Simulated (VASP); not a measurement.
Write the native input for VASP 6.6.1 that does the following.

| Item | Value |
| --- | --- |
| Task | single point |
| Functional | PBEsol |
| Potentials or basis | VASP PAW PBE potentials, release 64 (Ra_sv, Ge_d) |
| Cutoff | 500 eV |
| k mesh | 8 × 8 × 8 |
| Occupations | gaussian, width 0.05 eV |
| Spin | no spin polarisation |
| Dipole correction | no |
| Further INCAR settings | ALGO = Normal; EDIFF = 1e-06; NBANDS = 19 |

The structure of RaGe lies in POSCAR:

```
RaGe
1.0
    4.0804042800      0.0000000000      0.0000000000
    0.0000000000      4.0804042800      0.0000000000
    0.0000000000      0.0000000000      4.0804042800
Ra Ge
1 1
Direct
    0.0000000000      0.0000000000      0.0000000000
    0.5000000000      0.5000000000      0.5000000000
```

One way to write it, as run:

INCAR

```
SYSTEM = RaGe
PREC = Accurate
ENCUT = 500
EDIFF = 1E-6
ISMEAR = 0
SIGMA = 0.05
LREAL = .FALSE.
LASPH = .TRUE.
NELM = 120
ALGO = Normal
ISIF = 2
LWAVE = .FALSE.
LCHARG = .FALSE.
GGA = PS
NBANDS = 19
GGA_COMPAT = .FALSE.
```

KPOINTS

```
regular mesh
0
G
  8 8 8
  0 0 0
```

Potentials or basis: VASP PAW PBE potentials, release 64 (Ra_sv, Ge_d).

The run is started by

```console
$ cat potpaw_PBE.64/Ra_sv/POTCAR potpaw_PBE.64/Ge_d/POTCAR > POTCAR
$ mpirun -np 1 vasp_std > vasp.out
```

It gave:

```yaml
Pressure: 0.0 GPa
Band_gap_on_the_k_mesh: zero (bands 12 and 13 overlap by 3.17 eV)
```

Caveat: the PAW data sets were made with another functional, which shifts forces and pressure a little; spin-orbit coupling is left out, which moves the levels of the heavy elements.

Wall time 20 s on 1 thread of AMD EPYC 9R45 96-Core Processor (Zen 5) (shared host), peak memory 0.18 GiB.
